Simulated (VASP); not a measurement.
Runs of VASP 6.6.1 on ZrSeS. The structure is that of space group P3m1 (No. 156), or close to it. The cells are those of the table. 

```csv
cell,gap on the mesh (eV),pressure (GPa),largest force (eV/Å)
"a = 3.699, b = 3.699, c = 6.151 Å, angles 90.0, 90.0, 120.0°, 3 atoms",0.58,-0.8,0.21
"a = 3.824, b = 3.824, c = 6.357 Å, angles 90.0, 90.0, 120.0°, 3 atoms",0.69,-7.9,0.89
"a = 3.750, b = 3.750, c = 6.235 Å, angles 90.0, 90.0, 120.0°, 3 atoms",0.63,-4.1,0.32
"a = 3.799, b = 3.799, c = 6.317 Å, angles 90.0, 90.0, 120.0°, 3 atoms",0.67,-6.8,0.71
"a = 3.673, b = 3.673, c = 6.108 Å, angles 90.0, 90.0, 120.0°, 3 atoms",(b),1.2,0.47
"a = 3.725, b = 3.725, c = 6.193 Å, angles 90.0, 90.0, 120.0°, 3 atoms",0.61,(a),0.10
"a = 3.775, b = 3.775, c = 6.276 Å, angles 90.0, 90.0, 120.0°, 3 atoms",0.65,(c),0.52
```

Alike in all rows: task single point; level LDA; potentials or basis VASP PAW LDA potentials, release 64 (Zr_sv, Se, S); no spin polarisation; k mesh 5 × 5 × 3; cutoff (eV) 500; smearing gaussian 0.01 eV.

**Question.** Fill in the values left out.

**Answer.** (a) -2.5; (b) 0.55; (c) -5.5.

A k mesh can miss the band edges, and the runs leave out spin-orbit coupling on Se, Zr.

Cost: 7 timed runs behind this (LDA single point; inputs of 3 atoms) needed 6.1 to 6.9 s of wall time each (median 6.3 s), on one MPI rank of Intel Xeon 6975P-C (Granite Rapids). Launch command: `mpirun -np 1 vasp_std > vasp.out`. The hosts were shared, so the times are rough.
